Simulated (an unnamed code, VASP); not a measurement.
One calculation of AlN, two programs

File INCAR:

```
SYSTEM = AlN
PREC     = Accurate       ! precision mode
ENCUT    = 520            ! plane-wave cutoff, eV
EDIFF    = 1E-6           ! SCF threshold, eV
ISMEAR   = 0              ! smearing method
SIGMA    = 0.05           ! smearing width, eV
LREAL    = .False.        ! projectors in reciprocal space
LASPH    = .True.         ! aspherical terms in the spheres
NELM     = 120            ! most SCF steps
ALGO     = Normal         ! electronic algorithm
ISIF     = 2              ! what is computed and relaxed
LWAVE    = .False.        ! write WAVECAR
LCHARG   = .False.        ! write CHGCAR
LDIPOL   = .True.       
IDIPOL   = 3            
DIPOL    = 0.5 0.5 0.372
GGA      = PE             ! functional
IVDW     = 12             ! dispersion correction
NBANDS   = 16             ! bands
GGA_COMPAT= .False.      
NELMDL   = -8
```

Contents of KPOINTS:

```
regular mesh
0
Gamma
  9 9 1
  0 0 0
```

File POSCAR:

```
AlN
1.0
    3.1210850460      0.0000000000      0.0000000000
   -1.5605425230      2.7029389372      0.0000000000
    0.0000000000      0.0000000000     17.5000000000
Al N
2 2
Direct
    0.3333333333      0.6666666667      0.2571428571
    0.8333333333      0.6666666667      0.4868571429
    0.6666666667      0.3333333333      0.2571428571
    1.1666666667      0.3333333333      0.4868571429
```

Input for the unnamed code:

```yaml
crystal:
  lattice:
    - [3.121085046, 0.0, 0.0]
    - [-1.560542523, 2.7029389372, 0.0]
    - [0.0, 0.0, 17.5]
  atoms:
    - { symbol: Al, position: [0.3333333333, 0.6666666667, 0.2571428571] }
    - { symbol: "N", position: [0.6666666667, 0.3333333333, 0.2571428571] }
    - { symbol: Al, position: [0.8333333333, 0.6666666667, 0.4868571429] }
    - { symbol: "N", position: [1.1666666667, 0.3333333333, 0.4868571429] }
basis:
  ecutwfc: 420
kpoints:
  mp_grid: { grid: [9, 9, 1] }
hamiltonian:
  xc: pbe
  pseudopotentials: { kind: paw, paw: { folder: soft_1 } }
  dispersion: d3bj
scf:
  occupations: { method: gaussian, width: 0.05 }
output:
  forces: true
  eigenvalues: true
efield:
  axis: 3
  dipole_correction: true
  ramp_width: 0.04
```

Alike in both runs: task single point; functional PBE; dispersion D3(BJ); k mesh 9 × 9 × 1; occupations gaussian, width 0.05 eV; no spin polarisation.

|  | VASP | unnamed code |
| --- | --- | --- |
| version | VASP 6.6.1 | unnamed code |
| potentials or method | VASP PAW PBE potentials, release 64 (Al, N), cutoff 520 eV | scalar-relativistic, plane waves, PAW |
| valence electrons in the cell | 16 | 16 |

```tsv
	VASP	unnamed code	unnamed code less VASP
gap on the k mesh at the Fermi level (eV)	2.50	2.50	-0.001
least direct gap on the mesh (eV)	3.24	3.24	-0.003
rms of the force components (eV/Å)	0.054	0.054	-0.0001
```

Time and hardware:

|  | unnamed code | VASP |
| --- | --- | --- |
| wall time | 6.6 s | not given |
| run on | 1 thread | 1 core |
| processor | Arm Neoverse V1 | Intel Xeon Platinum 8488C (Sapphire Rapids) |
| launch command | `dft run input.yaml --threads 1 --pin off --max-ram 3072MiB --backend cpu --events-out ev --progress --plain --runs-dir out` | `mpirun -np 1 vasp_std > vasp.out` |

Each time is that of a single run on a shared host, so it is rough. A run may also have computed things that aren't shown. The unnamed code was a development build.
